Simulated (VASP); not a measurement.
TiO2: single point with PBEsol

Crystal: TiO2.

```
CELL_PARAMETERS angstrom
1.47363 0.85080 4.85516
-1.47363 0.85080 4.85516
0.00000 -1.70160 4.85516
ATOMIC_POSITIONS crystal
Ti 0.00000 0.00000 0.00000
O 0.60066 0.60066 0.60066
O 0.39934 0.39934 0.39934
```

```json
{
  "Program": "VASP 6.6.1",
  "Task": "single point",
  "Functional": "PBEsol",
  "Potentials or basis": "VASP PAW PBE potentials, release 64 (Ti_sv, O)",
  "Cutoff": "520 eV",
  "k mesh": "5 × 5 × 5",
  "Occupations": "gaussian, width 0.01 eV",
  "Spin": "no spin polarisation",
  "Dipole correction": "no",
  "Further INCAR settings": "ALGO = Normal; EDIFF = 1e-06; NBANDS = 19"
}
```

```yaml
Pressure: 2.7 GPa
Largest_force: 0.061 eV/Å
Band_gap_on_the_k_mesh: 2.56 eV (least direct gap 2.90 eV)
```

Forces on the atoms (eV/Å):
```
Ti   0.000  0.000  0.000
O    0.000  0.000 -0.061
O    0.000  0.000  0.061
```

Stress tensor (GPa, compression positive):
```
2.86 0.00 0.00
0.00 2.86 0.00
0.00 0.00 2.32
```

Levels at points of the mesh, in eV from the valence-band top:
| k point | band 8 | band 9 | band 10 | band 11 | band 12 | band 13 | band 14 | band 15 | band 16 | band 17 |
| --- | --- | --- | --- | --- | --- | --- | --- | --- | --- | --- |
| (0.00, 0.00, 0.00) | -3.96 | -3.96 | -0.42 | -0.42 | -0.34 | 2.56 | 2.56 | 4.30 | 7.00 | 7.00 |

Run time: 24 s on 1 thread of AMD EPYC 9R45 (Zen 5), with other jobs on the host, peak memory 0.19 GiB.

Caveat: the k points lie up to 0.50 Å⁻¹ apart; the PAW data sets were made with another functional, which shifts forces and pressure a little. A k mesh can miss the band edges.
